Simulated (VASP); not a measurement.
Input of a VASP 6.6.1 run:

File INCAR:

```
  PREC = Accurate
  ENCUT = 520
  EDIFF = 1E-7
  ISMEAR = 0
  SIGMA = 0.1
  LREAL = False
  LASPH = True
  NELM = 60
  ALGO = Normal
  ISIF = 2
  LWAVE = False
  LCHARG = False
  GGA = PE
  NBANDS = 24
```

Contents of KPOINTS:

```
regular mesh
0
Gamma
  4 4 4
```

The input POSCAR:

```
Cs3Mg2
1.0
    7.4641531406      0.0000000000      0.0000000000
    0.0000000000      7.4641531406      0.0000000000
    0.0000000000      0.0000000000      7.4641531406
Cs Mg
3 2
Direct
    0.0000000000      0.5000000000      0.5000000000
    0.5000000000      0.0000000000      0.5000000000
    0.5000000000      0.5000000000      0.0000000000
    0.0000000000      0.0000000000      0.0000000000
    0.5000000000      0.5000000000      0.5000000000
```

Potentials or basis: VASP PAW PBE potentials, release 64 (Cs_sv, Mg).

Command:

```console
$ cat potpaw_PBE.64/Cs_sv/POTCAR potpaw_PBE.64/Mg/POTCAR > POTCAR
$ mpirun -np 1 vasp_std > vasp.out
```

Problem. Estimate the band gap on the k mesh.

Solution. Zero (an odd number of electrons rules out a gap without spin polarisation).

Problem. Predict the pressure.

Solution. 0.2 GPa.

Caveat: spin-orbit coupling is left out, which moves the levels of the heavy elements.

Run time: the PBE single point behind this (5 atoms in its input) needed 95 s (wall time) on one MPI rank of Intel Xeon Platinum 8488C (Sapphire Rapids). The host was shared, so the time is rough.
